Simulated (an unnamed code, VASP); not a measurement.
# SnO2: VASP beside the unnamed code

INCAR

```
SYSTEM = SnO2
ALGO = Normal
EDIFF = 1E-6
ENCUT = 520
GGA = PS
ISIF = 2
ISMEAR = 0
LASPH = .TRUE.
LCHARG = .TRUE.
LELF = .TRUE.
LREAL = .FALSE.
LVHAR = .TRUE.
LWAVE = .FALSE.
NBANDS = 20
NELM = 100
PREC = Accurate
SIGMA = 0.05
```

KPOINTS

```
k-points
0
G
  10 10 10
  0 0 0
```

POSCAR

```
SnO2
1.0
    0.0000000000      2.5081889223      2.5081889223
    2.5081889223      0.0000000000      2.5081889223
    2.5081889223      2.5081889223      0.0000000000
Sn O
1 2
Direct
    0.0000000000      0.0000000000      0.0000000000
    0.2500000000      0.2500000000      0.2500000000
    0.7500000000      0.7500000000      0.7500000000
```

Input for the unnamed code:

```yaml
crystal:
  lattice:
    - [0.0, 2.5081889223, 2.5081889223]
    - [2.5081889223, 0.0, 2.5081889223]
    - [2.5081889223, 2.5081889223, 0.0]
  atoms:
    - { symbol: Sn, position: [0.0, 0.0, 0.0] }
    - { symbol: O, position: [0.25, 0.25, 0.25] }
    - { symbol: O, position: [0.75, 0.75, 0.75] }
basis:
  ecutwfc: 420
  ecutrho_ratio: 4
kpoints:
  mp_grid: { grid: [10, 10, 10] }
hamiltonian:
  xc: pbesol
scf:
  occupations: { method: gaussian, width: 0.05 }
output:
  forces: true
  stress: true
  eigenvalues: true
```

Alike in both runs: task single point; functional PBEsol; k mesh 10 × 10 × 10; occupations gaussian, width 0.05 eV; no spin polarisation.

|  | VASP | unnamed code |
| --- | --- | --- |
| version | VASP 6.6.1 | unnamed code |
| potentials or method | VASP PAW PBE potentials, release 64 (Sn_d, O) | scalar-relativistic, plane waves, PAW |
| plane-wave cutoff (eV) | 520 | 420 |
| valence electrons in the cell | 26 | 26 |

The unnamed code gave:

```
gap on the k mesh at the Fermi level (eV) : 0.51
least direct gap on the mesh (eV)         : 1.99
pressure (GPa)                            : 9.2
```

**Question.** Which values does VASP return?

**Answer.** gap on the k mesh at the Fermi level (eV): 0.51; least direct gap on the mesh (eV): 1.99; pressure (GPa): 10.0.

VASP's potentials were made for PBE, not for PBEsol. The functional is the same, so the differences come from potentials, cutoffs and numerics.

Run times:

- unnamed code: 0.68 s of wall time on 4 threads (processor not recorded), started by `dft run input.yaml --threads 4 --pin off --max-ram 4096MiB --backend cpu --events-out ev --progress --plain --runs-dir out`.

Each time is that of a single run on a shared host, so it is rough. A time includes anything else that the run computed. The unnamed code was a development build. These times show the scale of the cost.
